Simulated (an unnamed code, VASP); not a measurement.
## One calculation of IrRu14, two programs

```
Ru Ir
1.0
     4.07963    2.35537    0.00000
    -4.07963    2.35537    0.00000
     0.00000    0.00000   20.59401
Ru Ir
14 1
Direct
  0.33333 0.33367 0.29430
  0.66700 0.00000 0.29430
  0.99966 0.66633 0.29430
  0.33333 0.00000 0.39476
  0.66667 0.66667 0.39482
  0.00000 0.33333 0.39482
  0.33333 0.33478 0.49926
  0.66811 0.00000 0.49926
  0.99855 0.66522 0.49926
  0.66667 0.66667 0.60500
  0.00000 0.33333 0.60500
  0.33333 0.33793 0.70671
  0.67126 0.00000 0.70671
  0.99541 0.66207 0.70671
  0.33333 0.00000 0.60477
```

Alike in both runs: functional PBE; k mesh 6 × 6 × 1; occupations methfessel-paxton of order 1, width 0.1 eV; no spin polarisation.

The unnamed code relaxed the structure, and its values are those at the end. VASP's run is a single point on that final structure, the one shown.

```csv
,VASP,unnamed code
version,VASP 6.6.1,unnamed code
potentials or method,"VASP PAW PBE potentials, release 64 (Ru_pv, Ir)","scalar-relativistic, plane waves, PAW"
plane-wave cutoff (eV),400,420
valence electrons in the cell,205,241
```

|  | VASP | unnamed code | unnamed code less VASP |
| --- | --- | --- | --- |
| gap on the k mesh at the Fermi level (eV) | none | none | - |
| rms of the force components (eV/Å) | 0.016 | 0.016 | +0.0008 |

A gap of «none» marks a metal or a gap that the smearing closes. VASP's potentials hold 205 valence electrons a cell and the unnamed code's 241, so a difference there can come from the potentials and not from the codes. The unnamed code's warnings: structure snapped to symmetry, vacuum density over bound.

Neither program's run includes spin-orbit coupling.

Time and hardware:

|  | unnamed code | VASP |
| --- | --- | --- |
| wall time | 13 s | not given |
| run on | 4 threads | 1 core |
| processor | AMD EPYC 9R45 (Zen 5) | Intel Xeon 8259CL |
| launch command | `dft run input.yaml --threads 4 --pin off --max-ram 12288MiB --backend cpu --events-out ev --progress --plain --runs-dir out` | `mpirun -np 1 vasp_std > vasp.out` |

Each run was timed once on a shared host, so it is rough. The unnamed code's time covers its whole relaxation, of 4 steps. The unnamed code was a development build.
